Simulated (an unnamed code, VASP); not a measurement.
# SiC: VASP beside the unnamed code

Contents of POSCAR:

```
SiC
1.0
    3.0775593349      0.0000000000      0.0000000000
   -1.5387796674      2.6652445657      0.0000000000
    0.0000000000      0.0000000000      9.2706276106
Si C
4 4
Direct
    0.6666666667      0.3333333333      0.9378376197
    0.3333333333      0.6666666667      0.4378376197
    0.0000000000      0.0000000000      0.6878931817
    0.0000000000      0.0000000000      0.1878931817
    0.6666666667      0.3333333333      0.7498040034
    0.3333333333      0.6666666667      0.2498040034
    0.0000000000      0.0000000000      0.5004641952
    0.0000000000      0.0000000000      0.0004641952
```

INCAR.step1

```
  PREC = Accurate
  ENCUT = 520
  ISMEAR = 0
  SIGMA = 0.05
  LREAL = False
  LASPH = True
  NELM = 60
  NBANDS = 26
  GGA = PE
  ALGO = Normal
  EDIFF = 1E-4
  LWAVE = True
  LCHARG = False
```

File INCAR.step2:

```
  PREC = Accurate
  ENCUT = 520
  EDIFF = 1E-7
  ISMEAR = 0
  SIGMA = 0.05
  LREAL = False
  LASPH = True
  NELM = 60
  ALGO = Normal
  ISIF = 2
  LWAVE = False
  LCHARG = False
  METAGGA = R2SCAN
  LMIXTAU = True
  NBANDS = 26
  ISTART = 1
```

File KPOINTS:

```
Automatic mesh
0
Gamma
  12 12 4
```

Input for the unnamed code:

```yaml
crystal:
  lattice:
    - [3.0775593349, 0.0, 0.0]
    - [-1.5387796674, 2.6652445657, 0.0]
    - [0.0, 0.0, 9.2706276106]
  atoms:
    - { symbol: Si, position: [0.6666666667, 0.3333333333, 0.9378376197] }
    - { symbol: Si, position: [0.3333333333, 0.6666666667, 0.4378376197] }
    - { symbol: Si, position: [0.0, 0.0, 0.6878931817] }
    - { symbol: Si, position: [0.0, 0.0, 0.1878931817] }
    - { symbol: C, position: [0.6666666667, 0.3333333333, 0.7498040034] }
    - { symbol: C, position: [0.3333333333, 0.6666666667, 0.2498040034] }
    - { symbol: C, position: [0.0, 0.0, 0.5004641952] }
    - { symbol: C, position: [0.0, 0.0, 0.0004641952] }
basis:
  ecutwfc: 500
kpoints:
  mp_grid: { grid: [12, 12, 4] }
hamiltonian:
  xc: r2scan
scf:
  occupations: { method: gaussian, width: 0.05 }
output:
  forces: true
  stress: true
  eigenvalues: true
```

Change from the starting cell: strain +0.000 along x and y, -0.080 along z, atoms carried along.

Alike in both runs: task single point; functional r2SCAN; k mesh 12 × 12 × 4; occupations gaussian, width 0.05 eV; no spin polarisation.

|  | VASP | unnamed code |
| --- | --- | --- |
| version | VASP 6.6.1 | unnamed code |
| potentials or method | VASP PAW PBE potentials, release 64 (Si, C) | scalar-relativistic, plane waves, PAW |
| plane-wave cutoff (eV) | 520 | 500 |
| valence electrons in the cell | 32 | 32 |

|  | VASP | unnamed code | unnamed code less VASP |
| --- | --- | --- | --- |
| gap on the k mesh at the Fermi level (eV) | 2.16 | 2.16 | -0.004 |
| least direct gap on the mesh (eV) | 3.43 | 3.42 | -0.009 |
| pressure (GPa) | 24.3 | 24.6 | +0.27 |
| traceless stress, the component that is largest in VASP (GPa) | 42.02 | 41.89 | -0.124 |
| rms of the force components (eV/Å) | 0.958 | 0.967 | +0.0083 |

VASP's potentials were made for PBE, not for r2SCAN. Atom by atom the forces differ by 0.008 eV/Å (rms over components).

Time and hardware:

|  | VASP | unnamed code |
| --- | --- | --- |
| wall time | not given | 11 s |
| run on | 1 core | 2 threads |
| processor | AMD EPYC 7R43 (Zen 3) | Intel Xeon Platinum 8375C (Ice Lake) |
| launch command | `mpirun -np 1 vasp_std > vasp.out` | `dft run input.yaml --threads 2 --pin off --max-ram 5120MiB --backend cpu --events-out ev --progress --plain --runs-dir out` |

Each time is that of a single run on a shared host, so it is rough. A time includes anything else that the run computed. The unnamed code was a development build. These times show the scale of the cost.
